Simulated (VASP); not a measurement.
# Si5N (Immm) in VASP: single point with PBE

Aim: the single point of Si5N with PBE.

All numbers are computed with VASP 6.6.1; they aren't measurements. Logs are shortened: lines on timing, memory, paths and dates and some standing lists are left out, and cuts for length are marked.

## (1) The cell of the first run

Symmetry: Immm, No. 71, orthorhombic system. The conventional cell has a = 4.988 Å, b = 5.606 Å, c = 6.178 Å, α = 90.00°, β = 90.00°, γ = 90.00°. Within 3.2 Å of Si (site symmetry -1) lie 8 Si at 2.43 to 3.09 Å and 2 N at 2.43 Å. Within 3.2 Å of Si (site symmetry mmm) lie 8 Si at 2.43 Å and 2 N at 3.09 Å. Within 3.2 Å of N (site symmetry mmm) lie 10 Si at 2.43 to 3.09 Å.

The cell was generated, and may not be a known phase.

## (2) Single point, PBE

File INCAR:

```
PREC = Accurate
ENCUT = 600
EDIFF = 1E-6
ISMEAR = 0
SIGMA = 0.2
LREAL = False
LASPH = True
NELM = 120
ALGO = Normal
ISIF = 2
LWAVE = False
LCHARG = False
GGA = PE
NBANDS = 22
GGA_COMPAT = False
```

File KPOINTS:

```
regular mesh
0
Gamma
  4 4 4
```

File POSCAR:

```
Si5N
1.0
   -2.4938827626      3.0891627708      2.8029500834
    2.4938827626     -3.0891627708      2.8029500834
    2.4938827626      3.0891627708     -2.8029500834
Si N
5 1
Direct
    0.0000000000      0.0000000000      0.5000000000
    0.5000000000      0.5000000000      0.5000000000
    0.0000000000      0.5000000000      0.0000000000
    0.5000000000      0.0000000000      0.0000000000
    0.5000000000      0.5000000000      0.0000000000
    0.0000000000      0.5000000000      0.5000000000
```

Potentials or basis: VASP PAW PBE potentials, release 64 (Si, N).

On the command line:

```console
$ cat potpaw_PBE.64/Si/POTCAR potpaw_PBE.64/N/POTCAR > POTCAR
$ mpirun -np 1 vasp_std > vasp.out
```

OUTCAR:

```text
PREC = Accurate
   ENCUT = 600
   EDIFF = 1E-6
   ISMEAR = 0
   LREAL = False
   LASPH = True
   NELM = 120
   ISIF = 2
   GGA = PE

 ion  position               nearest neighbor table
   1  0.000  0.000  0.500-   5 2.43   6 2.43   6 2.43   5 2.43   3 2.49   3 2.49   2 2.80   2 2.80
                             4 3.09   4 3.09
   2  0.500  0.500  0.500-   5 2.43   6 2.43   5 2.43   6 2.43   4 2.49   4 2.49   1 2.80   1 2.80
                             3 3.09   3 3.09
   3  0.000  0.500  0.000-   5 2.43   6 2.43   6 2.43   5 2.43   1 2.49   1 2.49   4 2.80   4 2.80
                             2 3.09   2 3.09
   4  0.500  0.000  0.000-   5 2.43   6 2.43   5 2.43   6 2.43   2 2.49   2 2.49   3 2.80   3 2.80
                             1 3.09   1 3.09
   5  0.500  0.500  0.000-   1 2.43   2 2.43   3 2.43   4 2.43   2 2.43   4 2.43   3 2.43   1 2.43

   6  0.000  0.500  0.500-   1 2.43   2 2.43   3 2.43   4 2.43   3 2.43   1 2.43   2 2.43   4 2.43

  LATTYP: Found a body centered orthorhombic cell.
 ALAT       =     4.9877655252
 B/A-ratio  =     1.1239301724
 C/A-ratio  =     1.2386960675

  Lattice vectors:

 A1 = (  -2.4938827626,  -3.0891627708,   2.8029500834)
 A2 = (   2.4938827626,  -3.0891627708,  -2.8029500834)
 A3 = (   2.4938827626,   3.0891627708,   2.8029500834)

Analysis of symmetry for initial positions (statically):
=====================================================================
 Subroutine PRICEL returns:
 Original cell was already a primitive cell.

 Routine SETGRP: Setting up the symmetry group for a
 body centered orthorhombic supercell.

 Subroutine GETGRP returns: Found  8 space group operations
 (whereof  8 operations were pure point group operations)
 out of a pool of  8 trial point group operations.

The static configuration has the point symmetry D_2h.

Analysis of symmetry for dynamics (positions and initial velocities):
=====================================================================
 Subroutine PRICEL returns:
 Original cell was already a primitive cell.

 Routine SETGRP: Setting up the symmetry group for a
 body centered orthorhombic supercell.

 Subroutine GETGRP returns: Found  8 space group operations
 (whereof  8 operations were pure point group operations)
 out of a pool of  8 trial point group operations.

The dynamic configuration has the point symmetry D_2h.

 Subroutine INISYM returns: Found  8 space group operations
 (whereof  8 operations are pure point group operations),
 and found     1 'primitive' translations

----------------------------------------------------------------------------------------

                                     Primitive cell

  volume of cell :      86.3758

  direct lattice vectors                    reciprocal lattice vectors
    -2.493882763  3.089162771  2.802950083     0.000000000  0.161856152  0.178383484
     2.493882763 -3.089162771  2.802950083     0.200490579  0.000000000  0.178383484
     2.493882763  3.089162771 -2.802950083     0.200490579  0.161856152  0.000000000

  length of vectors
     4.859928706  4.859928706  4.859928706     0.240869428  0.268360093  0.257670112

  position of ions in fractional coordinates (direct lattice)
     0.000000000  0.000000000  0.500000000
     0.500000000  0.500000000  0.500000000
     0.000000000  0.500000000  0.000000000
     0.500000000  1.000000000  1.000000000
     0.500000000  0.500000000  0.000000000
     0.000000000  0.500000000  0.500000000

  ion indices of the primitive-cell ions
   primitive index   ion index
                 1           1
                 2           2
                 3           3
                 4           4
                 5           5
                 6           6

----------------------------------------------------------------------------------------

 KPOINTS: regular mesh

Automatic generation of k-mesh.
 Grid dimensions read from file:
 generate k-points for:    4    4    4

 Generating k-lattice:

  Cartesian coordinates                     Fractional coordinates (reciprocal lattice)
     0.000000000  0.040464038  0.044595871     0.250000000  0.000000000  0.000000000
     0.050122645  0.000000000  0.044595871    -0.000000000  0.250000000  0.000000000
     0.050122645  0.040464038  0.000000000    -0.000000000  0.000000000  0.250000000

  Length of vectors
     0.060217357  0.067090023  0.064417528

  Shift w.r.t. Gamma in fractional coordinates (k-lattice)
     0.000000000  0.000000000  0.000000000

 Subroutine IBZKPT returns following result:
 ===========================================

 Found     18 irreducible k-points:

 Following reciprocal coordinates:
            Coordinates               Weight
  0.000000  0.000000  0.000000      1.000000
  0.250000  0.000000  0.000000      4.000000
  0.500000  0.000000  0.000000      2.000000
 -0.000000  0.250000  0.000000      4.000000
  0.250000  0.250000  0.000000      8.000000
  0.500000  0.250000  0.000000      8.000000
[... 10 lines left out ...]
 -0.250000 -0.250000  0.250000      2.000000
  0.500000  0.500000  0.500000      1.000000
   k-points           NKPTS =     18   k-points in BZ     NKDIM =     18   number of bands    NBANDS=     22
   number of dos      NEDOS =    301   number of ions     NIONS =      6
   total plane-waves  NPLWV =  64000
   dimension x,y,z NGX =    40 NGY =   40 NGZ =   40
   dimension x,y,z NGXF=    80 NGYF=   80 NGZF=   80
   ions per type =               5   1
   NGX,Y,Z   is equivalent  to a cutoff of  13.68, 13.68, 13.68 a.u.
   NGXF,Y,Z  is equivalent  to a cutoff of  27.37, 27.37, 27.37 a.u.
 SYSTEM =  unknown system
   PREC   = accura    normal or accurate (medium, high low for compatibility)
   ISTART =      0    job   : 0-new  1-cont  2-samecut
   ICHARG =      2    charge: 1-file 2-atom 10-const
   ISPIN  =      1    spin polarized calculation?
   LNONCOLLINEAR =      F non collinear calculations
   LSORBIT =      F    spin-orbit coupling
   LASPH  =      T    aspherical Exc in radial PAW
   ENCUT  =  600.0 eV  44.10 Ry    6.64 a.u.   9.71  9.71  9.71*2*pi/ulx,y,z
   NELM   =    120;   NELMIN=  2; NELMDL= -5     # of ELM steps
   EDIFF  = 0.1E-05   stopping-criterion for ELM
   LREAL  =      F    real-space projection
[... 7 lines left out ...]
   TEBEG  =    0.0;   TEEND  =   0.0 temperature during run
   PSTRESS=    0.0 pullay stress
   NELECT =      25.0000    total number of electrons
   NUPDOWN=      -1.0000    fix difference up-down
   EMIN   =  10.00;   EMAX   =-10.00  energy-range for DOS
   EFERMI =   0.00;   METHOD = LEGACY
   ISMEAR =     0;   SIGMA  =   0.20  broadening in eV -4-tet -1-fermi 0-gaus
   EFERMI_NEDOS =   21; number of points for ismear=-14 and -15
   IALGO  =     38    algorithm
   IMIX   =      4    mixing-type and parameters
     AMIX     =   0.40;   BMIX     =  1.00
     AMIX_MAG =   1.60;   BMIX_MAG =  1.00
  volume/ion in A,a.u.               =      14.40        97.15
  Fermi-wavevector in a.u.,A,eV,Ry     =   1.082906  2.046396 15.955355  1.172685
  Thomas-Fermi vector in A             =   2.218959
   LORBIT       =      0    0 simple, 1 ext, 2 COOP (PROOUT), +10 PAW based schemes
   GGA     = PE    functional components
   LHFCALC =     F    Hartree Fock is set to
   AEXX    =    0.0000 exact exchange contribution
   IVDW    =     0    specifies the selected vdW correction
   LEPSILON=     F    determine dielectric tensor
   LRPA    =     F    only Hartree local field effects (RPA)
 non-spin polarized calculation
 Gauss-broadening in eV      SIGMA  =   0.20
  energy-cutoff  :      600.00
  volume of cell :       86.38
 maximum number of plane-waves:      2900
 NGX is ok and might be reduce to    40

 number of electron      24.9999999 magnetization

 Free energy of the ion-electron system (eV)
  ---------------------------------------------------
  ext. energy  EPLUGINS =         0.00000000
  ---------------------------------------------------
  free energy    TOTEN  =       -30.84995118 eV

  energy without entropy =      -30.80616121  energy(sigma->0) =      -30.82805619

 E-fermi :   8.5950     XC(G=0): -10.7679

 val. band max:        8.5783154971   @ k =   0.5000  -0.2500   0.2500
 cond. band min:       8.6118621434   @ k =  -0.0000   0.2500   0.0000
 fundamental gap:      0.0335466463
 Fermi energy:         8.5950443366

 k-point     1 :       0.0000    0.0000    0.0000
  band No.  band energies     occupation
      1      -7.1290      2.00000
      2      -2.8511      2.00000
      3       0.7578      2.00000
      4       1.3487      2.00000
      5       2.5285      2.00000
      6       2.9897      2.00000
[... 14 lines left out ...]
     21      15.9081      0.00000
     22      16.9709      0.00000

 k-point     2 :       0.2500    0.0000    0.0000
  band No.  band energies     occupation
      1      -6.8158      2.00000
      2      -3.3506      2.00000
      3      -0.3721      2.00000
      4       1.7436      2.00000
      5       2.2064      2.00000
      6       2.2434      2.00000
[... 14 lines left out ...]
     21      14.6379      0.00000
     22      15.6784      0.00000

 k-point     3 :       0.5000    0.0000    0.0000
  band No.  band energies     occupation
      1      -6.3643      2.00000
      2      -4.0632      2.00000
      3      -0.7928      2.00000
      4       1.7248      2.00000
      5       1.8535      2.00000
      6       1.9566      2.00000
[... 14 lines left out ...]
     21      14.7023      0.00000
     22      15.1106      0.00000
[... 326 lines left out ...]
 k-point    17 :      -0.2500   -0.2500    0.2500
  band No.  band energies     occupation
      1      -6.5454      2.00000
      2      -3.0758      2.00000
      3      -1.7401      2.00000
      4       0.4435      2.00000
      5       1.0123      2.00000
      6       3.5555      2.00000
[... 14 lines left out ...]
     21      13.3532      0.00000
     22      14.3079      0.00000

 k-point    18 :       0.5000    0.5000    0.5000
  band No.  band energies     occupation
      1      -5.9749      2.00000
      2      -2.7831      2.00000
      3      -2.1664      2.00000
      4      -1.6673      2.00000
      5      -0.0751      2.00000
      6       2.7546      2.00000
[... 14 lines left out ...]
     21      14.0514      0.00000
     22      15.9056      0.00000

------------------------ aborting loop because EDIFF is reached ----------------------------------------

  FORCE on cell =-STRESS in cart. coord.  units (eV):
  Direction    XX          YY          ZZ          XY          YZ          ZX
  --------------------------------------------------------------------------------------
  -------------------------------------------------------------------------------------
  Total        0.0515056      0.2619325     -0.1737120      0.0000000      0.0000000      0.0000000
  in kB        0.9553736      4.8585619     -3.2221679      0.0000000      0.0000000      0.0000000
  external PRESSURE =       0.8639225 kB  Pullay stress =       0.0000000 kB

 VOLUME and BASIS-vectors are now :
 -----------------------------------------------------------------------------
  energy-cutoff  :      600.00
  volume of cell :       86.38
      direct lattice vectors                 reciprocal lattice vectors
    -2.493882763  3.089162771  2.802950083     0.000000000  0.161856152  0.178383484
     2.493882763 -3.089162771  2.802950083     0.200490579  0.000000000  0.178383484
     2.493882763  3.089162771 -2.802950083     0.200490579  0.161856152  0.000000000

 POSITION                                       TOTAL-FORCE (eV/Angst)
 -----------------------------------------------------------------------------------
      1.24694      1.54458     -1.40148        -0.000000      0.000000     -0.000000
      1.24694      1.54458      1.40148         0.000000      0.000000      0.000000
      1.24694     -1.54458      1.40148        -0.000000     -0.000000     -0.000000
     -1.24694      1.54458      1.40148         0.000000      0.000000     -0.000000
      0.00000      0.00000      2.80295         0.000000      0.000000      0.000000
      2.49388      0.00000      0.00000         0.000000      0.000000      0.000000
 -----------------------------------------------------------------------------------
    total drift:                               -0.000000      0.000000     -0.000000

  FREE ENERGIE OF THE ION-ELECTRON SYSTEM (eV)
  ---------------------------------------------------
  free  energy   TOTEN  =       -30.8499511816 eV

  energy  without entropy=      -30.8061612076  energy(sigma->0) =      -30.82805619
```

It took 38 s on 1 thread of Intel Xeon 8481C, shared host; peak memory 0.24 GiB.

What came out:

```yaml
Free_energy: -30.8500 eV
Pressure: 0.1 GPa
Band_gap_on_the_k_mesh: zero (an odd number of electrons rules out a gap without spin polarisation)
```

Stress tensor (GPa, compression positive):
```
 0.10  0.00  0.00
 0.00  0.49  0.00
 0.00  0.00 -0.32
```

Levels at points of the mesh, in eV from the Fermi level:
```tsv
k point	band 9	band 10	band 11	band 12	band 13	band 14	band 15	band 16
(0.00, 0.00, 0.00)	-4.80	-4.02	-3.93	-3.49	-2.32	0.94	1.41	2.16
(0.50, 0.00, 0.00)	-2.71	-2.52	-1.36	-0.97	0.37	0.80	1.00	1.88
(0.00, 0.50, 0.00)	-2.10	-1.93	-0.52	-0.46	0.08	0.45	0.93	2.34
(0.50, 0.50, 0.00)	-2.01	-1.94	-1.17	-0.39	0.28	0.82	1.42	2.79
(0.50, 0.50, 0.50)	-2.13	-1.88	-1.70	-1.24	-0.51	-0.23	0.77	3.09
```

Caveat: the k points lie up to 0.40 Å⁻¹ apart, too coarse for converged energies and pressures of a metal; an odd number of electrons without spin polarisation forces a metal; a magnetic or distorted state may lie lower.

The gap in the log of VASP goes by the Fermi energy; the results here count the filled bands.